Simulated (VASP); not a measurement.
Wanted: the native input for a VASP 6.6.1 run.

* Task: single point
* Functional: PBEsol
* Potentials or basis: VASP PAW PBE potentials, release 64 (O, Mg)
* Cutoff: 520 eV
* k mesh: 1 × 1 × 1
* Occupations: fermi-dirac, width 0.05 eV
* Spin: no spin polarisation
* Dipole correction: no
* Further INCAR settings: LREAL = Auto; ALGO = Normal; EDIFF = 1e-06; NBANDS = 162

The structure of Mg32O31 (a cell with a defect) lies in POSCAR:

```
Mg32O31
1.0
    8.4288080000      0.0000000000      0.0000000000
    0.0000000000      8.4288080000      0.0000000000
    0.0000000000      0.0000000000      8.4288080000
O Mg
31 32
Direct
    0.2501400000      0.0001380000      0.0001130000
    0.2501220000      0.0001550000      0.5001500000
    0.2501160000      0.5001030000      0.0001490000
    0.7501070000      0.0001330000      0.0001190000
    0.7501490000      0.0001040000      0.5000970000
    0.7501230000      0.5001140000      0.0000920000
    0.7500950000      0.5001340000      0.5000860000
    0.0001150000      0.2501160000      0.0001340000
    0.9993930000      0.2494420000      0.5001520000
    0.0000670000      0.7501410000      0.0000910000
    0.9994460000      0.7508160000      0.5001490000
    0.5001400000      0.2501070000      0.0001270000
    0.5008410000      0.2493930000      0.5000880000
    0.5001260000      0.7501320000      0.0001360000
    0.5008300000      0.7508540000      0.5000930000
    0.0001010000      0.0001410000      0.2501000000
    0.0001210000      0.0001390000      0.7501900000
    0.9993990000      0.5001340000      0.2493800000
    0.9993690000      0.5001180000      0.7508120000
    0.5001500000      0.0001130000      0.2500850000
    0.5001000000      0.0000830000      0.7501490000
    0.5008090000      0.5000900000      0.2493940000
    0.5007830000      0.5001540000      0.7508140000
    0.2501410000      0.2493660000      0.2493420000
    0.2501300000      0.2494300000      0.7508820000
    0.2501230000      0.7508410000      0.2493990000
    0.2500860000      0.7508310000      0.7508780000
    0.7501470000      0.2500920000      0.2500950000
    0.7501160000      0.2501050000      0.7501430000
    0.7501070000      0.7501430000      0.2500990000
    0.7500940000      0.7501140000      0.7501420000
    0.0000100000      0.0001770000      0.0001290000
    0.9997230000      0.0002350000      0.5001810000
    0.9996630000      0.5001320000      0.0001940000
    0.9984880000      0.5001310000      0.5001450000
    0.5002240000      0.0001540000      0.0001230000
    0.5005250000      0.0001060000      0.5001000000
    0.5005740000      0.5001370000      0.0001210000
    0.5017370000      0.5001610000      0.5001250000
    0.2501190000      0.2496970000      0.0002000000
    0.2501520000      0.2484770000      0.5001220000
    0.2500840000      0.7505900000      0.0001090000
    0.2501520000      0.7518110000      0.5001400000
    0.7501740000      0.2500730000      0.0001890000
    0.7502040000      0.2496930000      0.5001200000
    0.7501170000      0.7502350000      0.0001450000
    0.7500140000      0.7505650000      0.5001790000
    0.2501210000      0.0001860000      0.2496150000
    0.2501070000      0.0000850000      0.7506130000
    0.2501310000      0.5000880000      0.2484590000
    0.2500880000      0.5001920000      0.7518670000
    0.7501290000      0.0001150000      0.2500650000
    0.7501200000      0.0001850000      0.7502170000
    0.7501080000      0.5001650000      0.2497390000
    0.7500220000      0.5001200000      0.7505900000
    0.0001470000      0.2501390000      0.2501740000
    0.0001750000      0.2501820000      0.7501720000
    0.0001410000      0.7501200000      0.2502100000
    0.0000880000      0.7501190000      0.7501490000
    0.5001620000      0.2501420000      0.2501370000
    0.5000850000      0.2501500000      0.7501280000
    0.5000550000      0.7501080000      0.2501250000
    0.5000600000      0.7501400000      0.7501840000
```

These files were run (other wordings do the same):

INCAR

```
ALGO = Normal ; EDIFF = 1E-6
ENCUT = 520 ; GGA = PS
ISIF = 2 ; ISMEAR = -1
LASPH = True ; LCHARG = False
LREAL = Auto ; LWAVE = False
NBANDS = 162 ; NELM = 80
PREC = Accurate ; SIGMA = 0.05
```

KPOINTS

```
k-points
0
Gamma
  1 1 1
```

Potentials or basis: VASP PAW PBE potentials, release 64 (O, Mg).

Run with:

```sh
$ cat potpaw_PBE.64/O/POTCAR potpaw_PBE.64/Mg/POTCAR > POTCAR
$ mpirun -np 1 vasp_gam > vasp.out
```

Results of the run:

```yaml
Pressure: 0.4 GPa
Largest_force: 0.184 eV/Å
Band_gap_on_the_k_mesh: 2.97 eV
```

Caveat: the k points lie up to 0.75 Å⁻¹ apart; the PAW data sets were made with another functional, which shifts forces and pressure a little.

Run time: 2.4 min on 1 thread of Intel(R) Xeon(R) Platinum 8375C CPU @ 2.90GHz (Ice Lake), on a shared host, peak memory 0.53 GiB.
